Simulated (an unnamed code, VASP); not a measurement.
## One calculation of BaCaS2, two programs

```
CELL_PARAMETERS angstrom
4.38218 0.00000 0.00000
0.00000 4.38218 0.00000
0.00000 0.00000 6.18715
ATOMIC_POSITIONS crystal
Ca 0.00000 0.00000 0.00000
S 0.00000 0.00000 0.50000
S 0.50000 0.50000 0.00000
Ba 0.50000 0.50000 0.50000
```

Alike in both runs: task single point; functional PBE; k mesh 6 × 6 × 4; no spin polarisation.

```csv
,VASP,unnamed code
version,VASP 6.6.1,unnamed code
potentials or method,"VASP PAW PBE potentials, release 64 (Ca_sv, S, Ba_sv)","plane waves, PAW"
plane-wave cutoff (eV),520,420
occupations,"gaussian, width 0.01 eV",fixed
valence electrons in the cell,32,32
```

VASP gave:

```
gap on the k mesh at the Fermi level (eV) : 2.21
pressure (GPa)                            : -0.9
```

Question: Estimate the unnamed code's values.

Answer: gap on the k mesh at the Fermi level (eV): 2.28; pressure (GPa): -1.3.

Neither program's run includes spin-orbit coupling.

Cost of the runs:

- unnamed code: 2.1 s of wall time on 2 threads of an Arm Neoverse V2, started by `dft run input.yaml --threads 2 --pin off --max-ram 2764MiB --backend cpu --events-out ev --progress --plain --runs-dir out`.

Each run was timed once on a host shared with other jobs, which can slow it. A time includes anything else that the run computed. The unnamed code was a development build. These times show the scale of the cost.
